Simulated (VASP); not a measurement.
Here is a VASP 6.6.1 calculation.

INCAR

```
SYSTEM = Li2S
ALGO = Normal
EDIFF = 1E-6
ENCUT = 650
GGA = PS
GGA_COMPAT = .FALSE.
ISIF = 2
ISMEAR = 1
LASPH = .TRUE.
LCHARG = .FALSE.
LREAL = .FALSE.
LWAVE = .FALSE.
NBANDS = 21
NELM = 120
PREC = Accurate
SIGMA = 0.1
```

File KPOINTS:

```
k-points
0
G
  2 2 2
  0 0 0
```

POSCAR

```
Li2S
1.0
    0.0000000000      5.6890000000      5.6890000000
    2.8445000000      0.0000000000      2.8445000000
    2.8445000000      2.8445000000      0.0000000000
Li S
4 2
Direct
    0.1288266831      0.2452392336      0.2353728247
    0.3704470909      0.7542343118      0.7422156794
    0.6309607137      0.2423809105      0.2390277729
    0.8740820004      0.7482132185      0.7529381262
    0.0010590613     -0.0026563544      0.0028876780
    0.5018761645      0.0019379504      0.0015371770
```

Potentials or basis: VASP PAW PBE potentials, release 64 (Li_sv, S).

Run with:

```sh
$ cat potpaw_PBE.64/Li_sv/POTCAR potpaw_PBE.64/S/POTCAR > POTCAR
$ mpirun -np 1 vasp_std > vasp.out
```

Question: Predict the band gap on the k mesh.

Answer: 3.10 eV.

Question: Predict the largest force.

Answer: 0.214 eV/Å.

Question: Predict the pressure.

Answer: 0.7 GPa.

Forces on the atoms (eV/Å):
```
Li   0.162  0.036 -0.040
Li  -0.056  0.181  0.100
Li   0.188 -0.052 -0.060
Li  -0.079  0.028  0.063
S   -0.088 -0.076 -0.006
S   -0.126 -0.117 -0.057
```

Caveat: the k points lie up to 0.92 Å⁻¹ apart; the PAW data sets were made with another functional, which shifts forces and pressure a little. A k mesh can miss the band edges.

Run time: the PBEsol single point behind this (6 atoms in its input) took 65 s on one MPI rank of Intel Xeon 8259CL. The host was shared with other jobs, which can slow a run.
